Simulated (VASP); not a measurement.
# Cs4Ti (P6/mmm) in VASP: relaxation of cell and atoms with PBE

Aim: the relaxation of cell and atoms of Cs4Ti with PBE.

Everything below comes from runs of VASP 6.6.1. Logs are shortened: lines on timing, memory, paths and dates and some standing lists are left out, and cuts for length are marked.

## 1. The cell of the first run

It takes space group P6/mmm (No. 191, hexagonal). The conventional cell has a = 7.305 Å, b = 7.305 Å, c = 9.618 Å, α = 90.00°, β = 90.00°, γ = 120.00°. Within 5.5 Å of Cs (site symmetry 3m) lie 5 Cs at 4.22 to 5.25 Å and 3 Ti at 4.75 Å.

The cell was generated, and may not be a known phase.

## 2. Relaxation of cell and atoms, PBE, collinear spin

File INCAR:

```
SYSTEM = Cs4Ti
ALGO = Normal
EDIFF = 1E-6
EDIFFG = -0.01
ENCUT = 600
GGA = PE
IBRION = 2
ISIF = 3
ISMEAR = 0
ISPIN = 2
KPAR = 4
LASPH = .TRUE.
LCHARG = .FALSE.
LMAXMIX = 4
LORBIT = 11
LREAL = .FALSE.
LWAVE = .FALSE.
MAGMOM = 0 0 0 0 3.05
NELM = 150
NSW = 100
PREC = Accurate
SIGMA = 0.1
```

File KPOINTS:

```
k-points
0
G
  6 6 4
  0 0 0
```

File POSCAR:

```
Cs4Ti
1.0
    7.3045546204      0.0000000000      0.0000000000
   -3.6522773102      6.3259298646      0.0000000000
    0.0000000000      0.0000000000      9.6175930321
Cs Ti
4 1
Direct
    0.3333333333      0.6666666667      0.7731914335
    0.3333333333      0.6666666667      0.2268085665
    0.6666666667      0.3333333333      0.2268085665
    0.6666666667      0.3333333333      0.7731914335
    0.0000000000      0.0000000000      0.0000000000
```

Potentials or basis: VASP PAW PBE potentials, release 64 (Cs_sv, Ti_sv).

Command:

```bash
$ cat potpaw_PBE.64/Cs_sv/POTCAR potpaw_PBE.64/Ti_sv/POTCAR > POTCAR
$ mpirun -np 4 vasp_std > vasp.out
```

OUTCAR:

```text
SYSTEM = Cs4Ti
   EDIFF = 1E-6
   EDIFFG = -0.01
   ENCUT = 600
   GGA = PE
   IBRION = 2
   ISIF = 3
   ISMEAR = 0
   ISPIN = 2
   LASPH = .TRUE.
   LORBIT = 11
   LREAL = .FALSE.
   NELM = 150
   NSW = 100
   PREC = Accurate

 ion  position               nearest neighbor table
   1  0.333  0.667  0.773-
   2  0.333  0.667  0.227-
   3  0.667  0.333  0.227-
   4  0.667  0.333  0.773-
   5  0.000  0.000  0.000-

  LATTYP: Found a hexagonal cell.
 ALAT       =     7.3045546204
 C/A-ratio  =     1.3166570081

  Lattice vectors:

 A1 = (   7.3045546204,   0.0000000000,   0.0000000000)
 A2 = (  -3.6522773102,   6.3259298646,   0.0000000000)
 A3 = (   0.0000000000,   0.0000000000,   9.6175930321)

Analysis of symmetry for initial positions (statically):
=====================================================================
 Subroutine PRICEL returns:
 Original cell was already a primitive cell.

 Routine SETGRP: Setting up the symmetry group for a
 hexagonal supercell.

 Subroutine GETGRP returns: Found 24 space group operations
 (whereof 24 operations were pure point group operations)
 out of a pool of 24 trial point group operations.

The static configuration has the point symmetry D_6h.

Analysis of symmetry for dynamics (positions and initial velocities):
=====================================================================
 Subroutine PRICEL returns:
 Original cell was already a primitive cell.

 Routine SETGRP: Setting up the symmetry group for a
 hexagonal supercell.

 Subroutine GETGRP returns: Found 24 space group operations
 (whereof 24 operations were pure point group operations)
 out of a pool of 24 trial point group operations.

The dynamic configuration has the point symmetry D_6h.

Analysis of structural, dynamic, and magnetic symmetry:
=====================================================================
 Subroutine PRICEL returns:
 Original cell was already a primitive cell.

 Routine SETGRP: Setting up the symmetry group for a
 hexagonal supercell.

 Subroutine GETGRP returns: Found 24 space group operations
 (whereof 24 operations were pure point group operations)
 out of a pool of 24 trial point group operations.

The overall configuration has the point symmetry D_6h.

[... 113 lines left out ...]
   EMIN   =  10.00;   EMAX   =-10.00  energy-range for DOS
   EFERMI =   0.00;   METHOD = LEGACY
   ISMEAR =     0;   SIGMA  =   0.10  broadening in eV -4-tet -1-fermi 0-gaus
   EFERMI_NEDOS =   21; number of points for ismear=-14 and -15
   IALGO  =     38    algorithm
   IMIX   =      4    mixing-type and parameters
     AMIX     =   0.40;   BMIX     =  1.00
     AMIX_MAG =   1.60;   BMIX_MAG =  1.00
  volume/ion in A,a.u.               =      88.88       599.81
  Fermi-wavevector in a.u.,A,eV,Ry     =   0.779639  1.473305  8.270131  0.607837
  Thomas-Fermi vector in A             =   1.882785
   LORBIT       =     11    0 simple, 1 ext, 2 COOP (PROOUT), +10 PAW based schemes
   GGA     = PE    functional components
   LHFCALC =     F    Hartree Fock is set to
   AEXX    =    0.0000 exact exchange contribution
   IVDW    =     0    specifies the selected vdW correction
   LEPSILON=     F    determine dielectric tensor
   LRPA    =     F    only Hartree local field effects (RPA)
 conjugate gradient relaxation of ions
 spin polarized calculation
 Gauss-broadening in eV      SIGMA  =   0.10
  energy-cutoff  :      600.00
  volume of cell :      444.41
 maximum number of plane-waves:     14870
 NGX is ok and might be reduce to    60

--------------------------------------- Ionic step        1  -------------------------------------------

 number of electron      47.9999998 magnetization       3.9729346

 Free energy of the ion-electron system (eV)
  ---------------------------------------------------
  ext. energy  EPLUGINS =         0.00000000
  ---------------------------------------------------
  free energy    TOTEN  =        -6.92107783 eV

  energy without entropy =       -6.83429235  energy(sigma->0) =       -6.87768509

------------------------ aborting loop because EDIFF is reached ----------------------------------------

  FORCE on cell =-STRESS in cart. coord.  units (eV):
  Direction    XX          YY          ZZ          XY          YZ          ZX
  --------------------------------------------------------------------------------------
  -------------------------------------------------------------------------------------
  Total       -0.1909656     -0.1909656     -0.0284403     -0.0000000      0.0000000      0.0000000
  in kB       -0.6884638     -0.6884638     -0.1025321     -0.0000000      0.0000000      0.0000000
  external PRESSURE =      -0.4931533 kB  Pullay stress =       0.0000000 kB
[... 299 lines left out ...]
--------------------------------------- Ionic step        9  -------------------------------------------

 number of electron      47.9999995 magnetization       3.7393096

 Free energy of the ion-electron system (eV)
  ---------------------------------------------------
  ext. energy  EPLUGINS =         0.00000000
  ---------------------------------------------------
  free energy    TOTEN  =        -6.96032763 eV

  energy without entropy =       -6.91348715  energy(sigma->0) =       -6.93690739

 E-fermi :   0.8391     XC(G=0):  -5.8381

 val. band max:        0.8245700375   @ k =   0.5000   0.0000   0.0000
 cond. band min:       0.8409337102   @ k =   0.3333   0.1667   0.0000
 fundamental gap:      0.0163636727
 Fermi energy:         0.8391237396

 spin component 1

 k-point     1 :       0.0000    0.0000    0.0000
  band No.  band energies     occupation
      1     -56.9617      1.00000
      2     -33.3606      1.00000
      3     -33.2148      1.00000
      4     -33.2148      1.00000
      5     -23.1289      1.00000
      6     -23.1101      1.00000
[... 682 lines left out ...]
     29       0.8743      0.30956
     30       1.3548      0.00000
 Fermi energy:         0.8391237396

 spin component 2

 k-point     1 :       0.0000    0.0000    0.0000
  band No.  band energies     occupation
      1     -55.0456      1.00000
      2     -31.6114      1.00000
      3     -31.2198      1.00000
      4     -31.2198      1.00000
      5     -23.1099      1.00000
      6     -23.0912      1.00000
[... 714 lines left out ...]
  FREE ENERGIE OF THE ION-ELECTRON SYSTEM (eV)
  ---------------------------------------------------
  free  energy   TOTEN  =        -6.9603276309 eV

  energy  without entropy=       -6.9134871519  energy(sigma->0) =       -6.93690739

 reached required accuracy - stopping structural energy minimisation

 total charge

# of ion       s       p       d       tot
------------------------------------------
    1        1.853   4.673   0.023   6.549
    2        1.853   4.673   0.023   6.549
    3        1.853   4.673   0.023   6.549
    4        1.853   4.673   0.023   6.549
    5        2.204   5.945   1.956  10.105
--------------------------------------------------
tot          9.617  24.636   2.049  36.301

 magnetization (x)

# of ion       s       p       d       tot
------------------------------------------
    1        0.005   0.005   0.010   0.020
    2        0.005   0.005   0.010   0.020
    3        0.005   0.005   0.010   0.020
    4        0.005   0.005   0.010   0.020
    5        0.030   0.021   1.946   1.997
--------------------------------------------------
tot          0.048   0.042   1.987   2.078
```

OSZICAR:

```text
N       E                     dE             d eps       ncg     rms          rms(c)
DAV:   1     0.419702054211E+03    0.41970E+03   -0.18991E+04  2848   0.137E+03
DAV:   2     0.491615315222E+02   -0.37054E+03   -0.36348E+03  3484   0.271E+02
[... 148 lines left out ...]
DAV:  13    -0.696008536276E+01   -0.28549E-02   -0.11704E-02  3818   0.233E-02    0.114E-01
DAV:  14    -0.696024899942E+01   -0.16364E-03   -0.21542E-03  3378   0.693E-02    0.455E-02
DAV:  15    -0.696028915083E+01   -0.40151E-04   -0.29520E-04  3412   0.185E-02    0.256E-02
DAV:  16    -0.696032191578E+01   -0.32765E-04   -0.26682E-04  3382   0.179E-02    0.227E-02
DAV:  17    -0.696032784543E+01   -0.59296E-05   -0.60267E-05  3062   0.113E-02    0.146E-02
DAV:  18    -0.696032763089E+01    0.21454E-06   -0.41277E-06  2586   0.495E-03
   9 F= -.69603276E+01 E0= -.69369074E+01  d E =-.423091E-04  mag=     3.7405
```

CONTCAR:

```text
Cs4Ti
   1.00000000000000
     7.3365136603330310   -0.0000000000000000    0.0000000000000000
    -3.6682568301665155    6.3536072050625982   -0.0000000000000000
     0.0000000000000000   -0.0000000000000000    9.6307502320411462
  Cs              Ti
     4     1
Direct
     0.3333333332999970    0.6666666667000030    0.7724458401801617
     0.3333333332999970    0.6666666667000030    0.2275541598198386
     0.6666666667000030    0.3333333332999970    0.2275541598198386
     0.6666666667000030    0.3333333332999970    0.7724458401801617
     0.0000000000000000    1.0000000000000000    0.0000000000000000

  0.00000000E+00  0.00000000E+00  0.00000000E+00
  0.00000000E+00  0.00000000E+00  0.00000000E+00
  0.00000000E+00  0.00000000E+00  0.00000000E+00
  0.00000000E+00  0.00000000E+00  0.00000000E+00
  0.00000000E+00  0.00000000E+00  0.00000000E+00
```

Run time: 34 min. Hardware: 4 MPI ranks of Intel Xeon Platinum 8559C (Emerald Rapids), shared host; peak memory 1.2 GiB.

Results:

```yaml
Free_energy: -6.9603 eV
Relaxed_volume: 89.78 Å³/atom
Relaxed_cell: a = 7.337 Å, b = 7.337 Å, c = 9.631 Å, α = 90.00°, β = 90.00°, γ = 120.00°
Space_group_after_relaxing_to_0.1_Å: P6/mmm (No. 191)
Energy_gained_by_relaxing: 7.8 meV/atom
Ionic_steps: 9
Pressure_after_relaxing: 0.0 GPa
Largest_force_after_relaxing: 0.005 eV/Å
Net_moment: 3.74 μB per cell
Site_moments: Cs +0.02; Ti +2.00 μB
Valence_electrons_inside_the_program's_atomic_spheres: Cs 6.55; Ti 10.11
```

Forces in eV/Å, atoms in the order of the input:
```
Cs   0.000  0.000 -0.005
Cs   0.000  0.000  0.005
Cs   0.000  0.000  0.005
Cs   0.000  0.000 -0.005
Ti   0.000  0.000  0.000
```

The path:
```tsv
step	energy change (eV)	largest force (eV/Å)	pressure (GPa)	volume (Å³)
1	0.0000	0.0239	-0.05	444.41
2	-0.0008	0.0230	-0.04	442.65
3	-0.0023	0.0201	-0.03	437.40
4	-0.0317	0.0038	0.12	427.01
5	-0.0355	0.0087	0.06	435.35
6	-0.0390	0.0071	0.19	436.75
7	-0.0392	0.0088	0.06	437.26
8	-0.0405	0.0076	0.05	440.16
9	-0.0392	0.0048	-0.01	448.92
```

Final structure:
```xyz
5
Lattice="7.3365 0.0000 0.0000 -3.6683 6.3536 0.0000 0.0000 0.0000 9.6308" Properties=species:S:1:pos:R:3 pbc="T T T"
Cs    0.0000    4.2357    7.4392
Cs    0.0000    4.2357    2.1915
Cs    3.6683    2.1179    2.1915
Cs    3.6683    2.1179    7.4392
Ti   -3.6683    6.3536    0.0000
```

Caveat: spin-orbit coupling is left out, which moves the levels of the heavy elements.
